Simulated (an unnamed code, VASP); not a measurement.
One calculation of Si3Bi, two programs

Contents of INCAR:

```
PREC     = Accurate       # precision mode
ENCUT    = 500            # plane-wave cutoff, eV
EDIFF    = 1E-6           # SCF threshold, eV
ISMEAR   = -1             # smearing method
SIGMA    = 0.1            # smearing width, eV
LREAL    = F              # projectors in reciprocal space
LASPH    = T              # aspherical terms in the spheres
NELM     = 120            # most SCF steps
ALGO     = Normal         # electronic algorithm
ISIF     = 2              # what is computed and relaxed
LWAVE    = F              # write WAVECAR
LCHARG   = T              # write CHGCAR
GGA      = B5             # functional
ALDAX    = 1.0          
AGGAX    = 1.0          
AGGAC    = 1.0          
ALDAC    = 0.0          
LELF     = T              # ELF
LVHAR    = T            
NBANDS   = 22             # bands
GGA_COMPAT= F
```

The input KPOINTS:

```
regular mesh
0
Gamma
  8 8 8
```

POSCAR

```
Si3Bi
1.0
    0.0000000000      3.5733090000      3.5733090000
    3.5733090000      0.0000000000      3.5733090000
    3.5733090000      3.5733090000      0.0000000000
Si Bi
3 1
Direct
    0.2500000000      0.2500000000      0.2500000000
    0.7500000000      0.7500000000      0.7500000000
    0.5000000000      0.5000000000      0.5000000000
    0.0000000000      0.0000000000      0.0000000000
```

Input for the unnamed code:

```yaml
crystal:
  lattice:
    - [0.0, 3.573309, 3.573309]
    - [3.573309, 0.0, 3.573309]
    - [3.573309, 3.573309, 0.0]
  atoms:
    - { symbol: Si, position: [0.25, 0.25, 0.25] }
    - { symbol: Si, position: [0.75, 0.75, 0.75] }
    - { symbol: Bi, position: [0.0, 0.0, 0.0] }
    - { symbol: Si, position: [0.5, 0.5, 0.5] }
  symmetry: { tolerance: 0.0003 }
kpoints:
  mp_grid: { grid: [8, 8, 8], shift: [0, 0, 0] }
  band_path:
    path:
      - [0.0, 0.0, 0.0]
      - [0.5, 0.0, 0.5]
      - [0.625, 0.25, 0.625]
      - [0.375, 0.375, 0.75]
      - [0.0, 0.0, 0.0]
      - [0.5, 0.5, 0.5]
      - [0.5, 0.25, 0.75]
      - [0.5, 0.0, 0.5]
    npoints: 8
magnetization:
  spin_polarized: false
scf:
  occupations: { method: fermi_dirac }
  lower_state_search: "off"
  max_iter: 200
hamiltonian:
  pseudopotentials: { kind: paw }
  xc: blyp
basis:
  ecutwfc: 420
  fft_grid_basis: typed
output:
  forces: true
  stress: true
  eigenvalues: true
  bader: true
  populations: true
  elf: true
  write_potential: true
  volumetric_format: npy
  dos:
    e_range: [-12, 8]
    de: 0.05
    projected: { site_lists: { Bi: [Bi], Si: [Si] } }
checkpoint:
  read: saved_state
```

Alike in both runs: task single point; functional BLYP; k mesh 8 × 8 × 8; no spin polarisation.

|  | VASP | unnamed code |
| --- | --- | --- |
| version | VASP 6.6.1 | unnamed code |
| potentials or method | VASP PAW PBE potentials, release 64 (Si, Bi_d) | PAW plane waves |
| plane-wave cutoff (eV) | 500 | 420 |
| occupations | fermi-dirac, width 0.1 eV | fermi-dirac |
| valence electrons in the cell | 27 | 27 |

The unnamed code gave:

- pressure (GPa): -0.9

Task: Which values does VASP return?

Result: Pressure (GPa): -0.8.

VASP's potentials were made for PBE, not for BLYP.

Spin-orbit coupling is off throughout.
